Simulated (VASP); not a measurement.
Set up this calculation in VASP 6.6.1, as the native input.

```yaml
Task: relaxation of cell and atoms
Functional: PBE
Potentials_or_basis: VASP PAW PBE potentials, release 64 (Cd, Sb, Bi_d)
Cutoff: 500 eV
k_mesh: 6 × 6 × 6
Occupations: gaussian, width 0.1 eV
Spin: no spin polarisation
Dipole_correction: no
Further_INCAR_settings: ALGO = Normal; EDIFF = 1e-07; IBRION = 2; EDIFFG = -0.04; NSW = 90; ISIF = 3
```

The structure of Cd2BiSb2 lies in POSCAR:

```
Cd2BiSb2
1.0
   -2.3226501109      2.3226501109      6.0940819740
    2.3226501109     -2.3226501109      6.0940819740
    2.3226501109      2.3226501109     -6.0940819740
Cd Sb Bi
2 2 1
Direct
    0.2500000000      0.7500000000      0.5000000000
    0.7500000000      0.2500000000      0.5000000000
    0.6260000000      0.6260000000      0.0000000000
    0.3740000000      0.3740000000      0.0000000000
    0.0000000000      0.0000000000      0.0000000000
```

One way to write it, as run:

INCAR

```
  PREC = Accurate
  ENCUT = 500
  EDIFF = 1E-7
  ISMEAR = 0
  SIGMA = 0.1
  LREAL = False
  LASPH = True
  NELM = 120
  ALGO = Normal
  ISIF = 3
  LWAVE = False
  LCHARG = False
  GGA = PE
  IBRION = 2
  NSW = 90
  EDIFFG = -0.04
  GGA_COMPAT = False
  NELMIN = 4
```

KPOINTS

```
regular mesh
0
Gamma
  6 6 6
```

Potentials or basis: VASP PAW PBE potentials, release 64 (Cd, Sb, Bi_d).

Launch:

```console
$ cat potpaw_PBE.64/Cd/POTCAR potpaw_PBE.64/Sb/POTCAR potpaw_PBE.64/Bi_d/POTCAR > POTCAR
$ mpirun -np 1 vasp_std > vasp.out
```

It gave:

```yaml
Relaxed_volume: 28.46 Å³/atom
Relaxed_cell: a = 8.356 Å, b = 8.356 Å, c = 8.356 Å, α = 150.36°, β = 150.36°, γ = 42.41°
Space_group_after_relaxing_to_0.1_Å: I4/mmm (No. 139)
Energy_gained_by_relaxing: 261.6 meV/atom
Ionic_steps: 23
Pressure_after_relaxing: -0.1 GPa
Largest_force_after_relaxing: 0.005 eV/Å
Band_gap_on_the_k_mesh: zero (an odd number of electrons rules out a gap without spin polarisation)
```

Caveat: a cell axis changed by over 15 % at a fixed basis, so the end point is rough; spin-orbit coupling is left out, which moves the levels of the heavy elements.

Run time: 31 min on 1 thread of Intel(R) Xeon(R) 6975P-C (Granite Rapids) (shared host), peak memory 0.45 GiB.
